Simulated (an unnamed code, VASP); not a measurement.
**W: VASP beside the unnamed code**

Contents of INCAR:

```
SYSTEM = W
PREC = Accurate
ENCUT = 520
EDIFF = 1E-7
ISMEAR = 0
SIGMA = 0.15
LREAL = .False.
LASPH = .True.
NELM = 60
ALGO = Fast
ISIF = 2
LWAVE = .False.
LCHARG = .False.
GGA = PS
NBANDS = 13
```

The input KPOINTS:

```
Automatic mesh
0
Gamma
  26 26 26
  0 0 0
```

POSCAR

```
W
1.0
   -1.6008378405      1.6008378405      1.5771801384
    1.6008378405     -1.6008378405      1.5771801384
    1.6008378405      1.6008378405     -1.5771801384
W
1
Direct
    0.0000000000      0.0000000000      0.0000000000
```

Input for the unnamed code:

```yaml
crystal:
  lattice:
    - [-1.6008378405, 1.6008378405, 1.5771801384]
    - [1.6008378405, -1.6008378405, 1.5771801384]
    - [1.6008378405, 1.6008378405, -1.5771801384]
  atoms:
    - { symbol: W, position: [0.0, 0.0, 0.0] }
basis:
  ecutwfc: 420
kpoints:
  mp_grid: { grid: [26, 26, 26] }
hamiltonian:
  xc: pbesol
scf:
  occupations: { method: gaussian, width: 0.15 }
output:
  forces: true
  stress: true
  eigenvalues: true
```

Change from the starting cell: strain +0.015 along x and y, +0.000 along z, atoms carried along.

Alike in both runs: task single point; functional PBEsol; k mesh 26 × 26 × 26; occupations gaussian, width 0.15 eV; no spin polarisation.

|  | VASP | unnamed code |
| --- | --- | --- |
| version | VASP 6.6.1 | unnamed code |
| potentials or method | VASP PAW PBE potentials, release 64 (W_sv) | scalar-relativistic, plane waves, PAW |
| plane-wave cutoff (eV) | 520 | 420 |
| valence electrons in the cell | 14 | 14 |

```csv
,VASP,unnamed code,unnamed code less VASP
gap on the k mesh at the Fermi level (eV),none,none,-
pressure (GPa),-8.6,-9.1,-0.51
"traceless stress, the component that is largest in VASP (GPa)",3.05,3.05,+0.001
```

VASP's potentials were made for PBE, not for PBEsol. A gap of «none» marks a metal or a gap that the smearing closes.

Spin-orbit coupling is off throughout.

Cost of the runs:

|  | VASP | unnamed code |
| --- | --- | --- |
| wall time | not given | 16 s |
| run on | 1 core | 2 threads |
| processor | Intel Xeon Platinum 8559C (Emerald Rapids) | Intel Xeon at 2.5 GHz (Skylake/Cascade Lake) |
| launch command | `mpirun -np 1 vasp_std > vasp.out` | `dft run input.yaml --threads 2 --pin off --max-ram 5120MiB --backend cpu --events-out ev --progress --plain --runs-dir out` |

Each time is that of a single run on a shared host, so it is rough. A time includes anything else that the run computed. The unnamed code was a development build. These times show the scale of the cost.
